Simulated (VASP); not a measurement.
# Cs3LuO3 (P6/mmm) in VASP: notebook

Runs on Cs3LuO3. Level: PBE. Tasks: single point.

All numbers are computed with VASP 6.6.1; they aren't measurements. Logs are shortened: lines on timing, memory, paths and dates and some standing lists are left out, and cuts for length are marked.

**1. The cell of the first run**

The structure is hexagonal, space group P6/mmm (No. 191). Conventional cell: a = 8.144 Å, b = 8.144 Å, c = 4.047 Å, α = 90.00°, β = 90.00°, γ = 120.00°. Within 4.1 Å of Cs (site symmetry mmm) lie 4 O at 3.10 Å and 6 Cs at 4.05 to 4.07 Å and 2 Lu at 4.07 Å. Lu (site symmetry 6/mmm) has 2 O at 2.02 Å within 2.7 Å. O (site symmetry -6m2) has 6 Cs at 3.10 Å and 2 O at 4.05 Å within 4.1 Å. Within 2.7 Å of O (site symmetry 6/mmm) lie 2 Lu at 2.02 Å.

The cell was generated, and may not be a known phase.

**2. Single point, PBE**

Contents of INCAR:

```
PREC = Accurate
ENCUT = 600
EDIFF = 1E-6
ISMEAR = 0
SIGMA = 0.15
LREAL = F
LASPH = T
NELM = 120
ALGO = Normal
ISIF = 2
LWAVE = F
LCHARG = T
GGA = PE
LELF = T
LVHAR = T
NBANDS = 44
GGA_COMPAT = F
```

Contents of KPOINTS:

```
Automatic mesh
0
Gamma
  2 2 3
```

Contents of POSCAR:

```
Cs3LuO3
1.0
    8.1437893971      0.0000000000      0.0000000000
   -4.0718946985      7.0527285009      0.0000000000
    0.0000000000      0.0000000000      4.0473832241
Cs Lu O
3 1 3
Direct
    0.5000000000      0.0000000000      0.0000000000
    0.0000000000      0.5000000000      0.0000000000
    0.5000000000      0.5000000000      0.0000000000
    0.0000000000      0.0000000000      0.0000000000
    0.3333333333      0.6666666667      0.5000000000
    0.6666666667      0.3333333333      0.5000000000
    0.0000000000      0.0000000000      0.5000000000
```

Potentials or basis: VASP PAW PBE potentials, release 64 (Cs_sv, Lu, O).

The run is started by

```console
> cat potpaw_PBE.64/Cs_sv/POTCAR potpaw_PBE.64/Lu/POTCAR potpaw_PBE.64/O/POTCAR > POTCAR
> mpirun -np 1 vasp_std > vasp.out
```

OUTCAR:

```text
PREC = Accurate
   ENCUT = 600
   EDIFF = 1E-6
   ISMEAR = 0
   LREAL = F
   LASPH = T
   NELM = 120
   ISIF = 2
   GGA = PE

 ion  position               nearest neighbor table
   1  0.500  0.000  0.000-
   2  0.000  0.500  0.000-
   3  0.500  0.500  0.000-
   4  0.000  0.000  0.000-   7 2.02   7 2.02
   5  0.333  0.667  0.500-
   6  0.667  0.333  0.500-
   7  0.000  0.000  0.500-   4 2.02   4 2.02

  LATTYP: Found a hexagonal cell.
 ALAT       =     8.1437893971
 C/A-ratio  =     0.4969901635

  Lattice vectors:

 A1 = (   8.1437893971,   0.0000000000,   0.0000000000)
 A2 = (  -4.0718946985,   7.0527285009,   0.0000000000)
 A3 = (   0.0000000000,   0.0000000000,   4.0473832241)

Analysis of symmetry for initial positions (statically):
=====================================================================
 Subroutine PRICEL returns:
 Original cell was already a primitive cell.

 Routine SETGRP: Setting up the symmetry group for a
 hexagonal supercell.

 Subroutine GETGRP returns: Found 24 space group operations
 (whereof 24 operations were pure point group operations)
 out of a pool of 24 trial point group operations.

The static configuration has the point symmetry D_6h.

Analysis of symmetry for dynamics (positions and initial velocities):
=====================================================================
 Subroutine PRICEL returns:
 Original cell was already a primitive cell.

 Routine SETGRP: Setting up the symmetry group for a
 hexagonal supercell.

 Subroutine GETGRP returns: Found 24 space group operations
 (whereof 24 operations were pure point group operations)
 out of a pool of 24 trial point group operations.

The dynamic configuration has the point symmetry D_6h.

 Subroutine INISYM returns: Found 24 space group operations
 (whereof 24 operations are pure point group operations),
 and found     1 'primitive' translations

----------------------------------------------------------------------------------------

                                     Primitive cell

  volume of cell :     232.4652

  direct lattice vectors                    reciprocal lattice vectors
     8.143789397  0.000000000  0.000000000     0.122792959  0.070894548  0.000000000
    -4.071894699  7.052728501  0.000000000     0.000000000  0.141789096  0.000000000
     0.000000000  0.000000000  4.047383224     0.000000000  0.000000000  0.247073219

  length of vectors
     8.143789397  8.143789397  4.047383224     0.141789096  0.141789096  0.247073219

  position of ions in fractional coordinates (direct lattice)
     0.500000000  0.000000000  0.000000000
     0.000000000  0.500000000  0.000000000
     0.500000000  0.500000000  0.000000000
     0.000000000  0.000000000  0.000000000
     0.333333333  0.666666667  0.500000000
     0.666666667  0.333333333  0.500000000
     0.000000000  0.000000000  0.500000000

  ion indices of the primitive-cell ions
   primitive index   ion index
                 1           1
                 2           2
                 3           3
                 4           4
                 5           5
                 6           6
                 7           7

----------------------------------------------------------------------------------------

 KPOINTS: Automatic mesh

Automatic generation of k-mesh.
 Grid dimensions read from file:
 generate k-points for:    2    2    3

 Generating k-lattice:

  Cartesian coordinates                     Fractional coordinates (reciprocal lattice)
     0.061396480  0.035447274  0.000000000     0.500000000  0.000000000  0.000000000
     0.000000000  0.070894548  0.000000000     0.000000000  0.500000000  0.000000000
     0.000000000  0.000000000  0.082357740     0.000000000  0.000000000  0.333333333

  Length of vectors
     0.070894548  0.070894548  0.082357740

  Shift w.r.t. Gamma in fractional coordinates (k-lattice)
     0.000000000  0.000000000  0.000000000

 Subroutine IBZKPT returns following result:
 ===========================================

 Found      4 irreducible k-points:

 Following reciprocal coordinates:
            Coordinates               Weight
  0.000000  0.000000  0.000000      1.000000
  0.500000  0.000000  0.000000      3.000000
  0.000000  0.000000  0.333333      2.000000
  0.500000  0.000000  0.333333      6.000000
   k-points           NKPTS =      4   k-points in BZ     NKDIM =      4   number of bands    NBANDS=     44
   number of dos      NEDOS =    301   number of ions     NIONS =      7
   total plane-waves  NPLWV = 156800
   dimension x,y,z NGX =    70 NGY =   70 NGZ =   32
   dimension x,y,z NGXF=   140 NGYF=  140 NGZF=   64
   ions per type =               3   1   3
   NGX,Y,Z   is equivalent  to a cutoff of  14.29, 14.29, 13.14 a.u.
   NGXF,Y,Z  is equivalent  to a cutoff of  28.58, 28.58, 26.29 a.u.
 SYSTEM =  unknown system
   PREC   = accura    normal or accurate (medium, high low for compatibility)
   ISTART =      0    job   : 0-new  1-cont  2-samecut
   ICHARG =      2    charge: 1-file 2-atom 10-const
   ISPIN  =      1    spin polarized calculation?
   LNONCOLLINEAR =      F non collinear calculations
   LSORBIT =      F    spin-orbit coupling
   LASPH  =      T    aspherical Exc in radial PAW
   ENCUT  =  600.0 eV  44.10 Ry    6.64 a.u.  16.27 16.27  8.08*2*pi/ulx,y,z
   NELM   =    120;   NELMIN=  2; NELMDL= -5     # of ELM steps
   EDIFF  = 0.1E-05   stopping-criterion for ELM
   LREAL  =      F    real-space projection
   EDIFFG = 0.1E-04   stopping-criterion for IOM
   NSW    =      0    number of steps for IOM
   IBRION =     -1    ionic relax: 0-MD 1-quasi-New 2-CG
   NFREE  =      0    steps in history (QN), initial steepest desc. (CG)
   ISIF   =      2    stress and relaxation
   ISYM   =      2    0-nonsym 1-usesym 2-fastsym
   POTIM  = 0.5000    time-step for ionic-motion
   TEBEG  =    0.0;   TEEND  =   0.0 temperature during run
   PSTRESS=    0.0 pullay stress
   NELECT =      70.0000    total number of electrons
   NUPDOWN=      -1.0000    fix difference up-down
   EMIN   =  10.00;   EMAX   =-10.00  energy-range for DOS
   EFERMI =   0.00;   METHOD = LEGACY
   ISMEAR =     0;   SIGMA  =   0.15  broadening in eV -4-tet -1-fermi 0-gaus
   EFERMI_NEDOS =   21; number of points for ismear=-14 and -15
   IALGO  =     38    algorithm
   IMIX   =      4    mixing-type and parameters
     AMIX     =   0.40;   BMIX     =  1.00
     AMIX_MAG =   1.60;   BMIX_MAG =  1.00
  volume/ion in A,a.u.               =      33.21       224.11
  Fermi-wavevector in a.u.,A,eV,Ry     =   1.097290  2.073578 16.382038  1.204046
  Thomas-Fermi vector in A             =   2.233648
   LORBIT       =      0    0 simple, 1 ext, 2 COOP (PROOUT), +10 PAW based schemes
   GGA     = PE    functional components
   LHFCALC =     F    Hartree Fock is set to
   AEXX    =    0.0000 exact exchange contribution
   IVDW    =     0    specifies the selected vdW correction
   LEPSILON=     F    determine dielectric tensor
   LRPA    =     F    only Hartree local field effects (RPA)
 non-spin polarized calculation
 Gauss-broadening in eV      SIGMA  =   0.15
  energy-cutoff  :      600.00
  volume of cell :      232.47
 maximum number of plane-waves:      7804
 NGX is ok and might be reduce to    70

 number of electron      70.0000014 magnetization

 Free energy of the ion-electron system (eV)
  ---------------------------------------------------
  ext. energy  EPLUGINS =         0.00000000
  ---------------------------------------------------
  free energy    TOTEN  =       -28.32179868 eV

  energy without entropy =      -28.16634369  energy(sigma->0) =      -28.24407118

 E-fermi :   0.5865     XC(G=0):  -7.9273

 val. band max:        0.5749531699   @ k =   0.0000   0.0000   0.0000
 cond. band min:       0.6070176283   @ k =   0.0000   0.0000   0.0000
 fundamental gap:      0.0320644585
 Fermi energy:         0.5864766409

 k-point     1 :       0.0000    0.0000    0.0000
  band No.  band energies     occupation
      1     -56.0385      2.00000
      2     -27.0025      2.00000
      3     -27.0025      2.00000
      4     -26.4130      2.00000
      5     -20.5754      2.00000
      6     -20.4361      2.00000
[... 36 lines left out ...]
     43       4.6669      0.00000
     44       5.2162      0.00000

 k-point     2 :       0.5000    0.0000    0.0000
  band No.  band energies     occupation
      1     -56.0385      2.00000
      2     -27.0026      2.00000
      3     -27.0025      2.00000
      4     -26.4130      2.00000
      5     -20.5294      2.00000
      6     -20.4837      2.00000
[... 36 lines left out ...]
     43       4.8543      0.00000
     44       5.4559      0.00000

 k-point     3 :       0.0000    0.0000    0.3333
  band No.  band energies     occupation
      1     -56.0371      2.00000
      2     -26.9962      2.00000
      3     -26.9962      2.00000
      4     -26.6707      2.00000
      5     -20.4990      2.00000
      6     -20.3764      2.00000
[... 36 lines left out ...]
     43       5.2065      0.00000
     44       5.6857      0.00000

 k-point     4 :       0.5000    0.0000    0.3333
  band No.  band energies     occupation
      1     -56.0371      2.00000
      2     -26.9962      2.00000
      3     -26.9962      2.00000
      4     -26.6707      2.00000
      5     -20.4583      2.00000
      6     -20.4181      2.00000
[... 36 lines left out ...]
     43       5.3129      0.00000
     44       5.5163      0.00000

------------------------ aborting loop because EDIFF is reached ----------------------------------------

  FORCE on cell =-STRESS in cart. coord.  units (eV):
  Direction    XX          YY          ZZ          XY          YZ          ZX
  --------------------------------------------------------------------------------------
  -------------------------------------------------------------------------------------
  Total       -0.0812879     -0.0812879     -0.0587927     -0.0000000     -0.0000000     -0.0000000
  in kB       -0.5602459     -0.5602459     -0.4052063     -0.0000000     -0.0000000     -0.0000000
  external PRESSURE =      -0.5085661 kB  Pullay stress =       0.0000000 kB

 VOLUME and BASIS-vectors are now :
 -----------------------------------------------------------------------------
  energy-cutoff  :      600.00
  volume of cell :      232.47
      direct lattice vectors                 reciprocal lattice vectors
     8.143789397  0.000000000  0.000000000     0.122792959  0.070894548  0.000000000
    -4.071894699  7.052728501  0.000000000     0.000000000  0.141789096  0.000000000
     0.000000000  0.000000000  4.047383224     0.000000000  0.000000000  0.247073219

 POSITION                                       TOTAL-FORCE (eV/Angst)
 -----------------------------------------------------------------------------------
      4.07189      0.00000      0.00000         0.000000      0.000000      0.000000
     -2.03595      3.52636      0.00000         0.000000      0.000000      0.000000
      2.03595      3.52636      0.00000         0.000000      0.000000      0.000000
      0.00000      0.00000      0.00000         0.000000      0.000000      0.000000
     -0.00000      4.70182      2.02369        -0.000000      0.000000     -0.000000
      4.07189      2.35091      2.02369         0.000000     -0.000000      0.000000
      0.00000      0.00000      2.02369         0.000000      0.000000      0.000000
 -----------------------------------------------------------------------------------
    total drift:                                0.000000     -0.000000      0.000000

  FREE ENERGIE OF THE ION-ELECTRON SYSTEM (eV)
  ---------------------------------------------------
  free  energy   TOTEN  =       -28.3217986807 eV

  energy  without entropy=      -28.1663436881  energy(sigma->0) =      -28.24407118
```

Wall time 2.4 min (1 thread of Intel Xeon 8481C, shared host); peak memory 0.43 GiB.

Results:

```
Free energy            : -28.3218 eV
Pressure               : -0.1 GPa
Band gap on the k mesh : zero (bands 35 and 36 overlap by 0.05 eV)
```

Caveat: the k points lie up to 0.52 Å⁻¹ apart; semilocal functionals underestimate gaps, and a narrow one can read as zero; spin-orbit coupling is left out, which moves the levels of the heavy elements.

**3. Single point, PBE**

This run uses another cell than the first one, of 28.84 Å³/atom.

Contents of INCAR:

```
PREC = Accurate
ENCUT = 600
EDIFF = 1E-6
ISMEAR = 0
SIGMA = 0.15
LREAL = False
LASPH = True
NELM = 120
ALGO = Normal
ISIF = 2
LWAVE = False
LCHARG = False
GGA = PE
NBANDS = 44
GGA_COMPAT = False
```

Contents of KPOINTS:

```
regular mesh
0
Gamma
  2 2 2
```

Contents of POSCAR:

```
Cs3LuO3
1.0
    6.4206216231      0.0000000000      0.0000000000
   -3.2103108116      5.5604214337      0.0000000000
    0.0000000000      0.0000000000      5.6553208687
Cs Lu O
3 1 3
Direct
    0.3333333333      0.6666666667      0.0000000000
    0.6666666667      0.3333333333      0.0000000000
    0.0000000000      0.0000000000      0.5000000000
    0.0000000000      0.0000000000      0.0000000000
    0.5000000000      0.0000000000      0.5000000000
    0.0000000000      0.5000000000      0.5000000000
    0.5000000000      0.5000000000      0.5000000000
```

Potentials or basis: VASP PAW PBE potentials, release 64 (Cs_sv, Lu, O).

The run is started by

```console
> cat potpaw_PBE.64/Cs_sv/POTCAR potpaw_PBE.64/Lu/POTCAR potpaw_PBE.64/O/POTCAR > POTCAR
> mpirun -np 1 vasp_std > vasp.out
```

Run time: 2.3 min. Hardware: 1 thread of Intel Xeon (Emerald Rapids), shared host; peak memory 0.37 GiB.

It converged, with:

```yaml
Free_energy: -17.7437 eV
Pressure: 0.3 GPa
Band_gap_on_the_k_mesh: zero (bands 35 and 36 overlap by 0.25 eV)
```

Stress tensor (GPa, compression positive):
```
0.27 0.00 0.00
0.00 0.27 0.00
0.00 0.00 0.41
```

Levels at points of the mesh, in eV from the Fermi level:
```
           k point  band 32  band 33  band 34  band 35  band 36  band 37  band 38  band 39
(0.00, 0.00, 0.00)    -0.68    -0.56    -0.07    -0.05    -0.05     0.19     0.19     0.41
(0.50, 0.00, 0.00)    -0.69    -0.66    -0.59    -0.39     0.10     0.26     0.46     0.49
(0.00, 0.00, 0.50)    -0.47    -0.47    -0.06     0.20     0.20     1.38     1.38     1.49
(0.50, 0.00, 0.50)    -0.49    -0.49    -0.49    -0.39     0.10     0.72     0.99     1.28
```

Caveat: the k points lie up to 0.56 Å⁻¹ apart; semilocal functionals underestimate gaps, and a narrow one can read as zero; spin-orbit coupling is left out, which moves the levels of the heavy elements.

The gap in the log of VASP goes by the Fermi energy; the results here count the filled bands.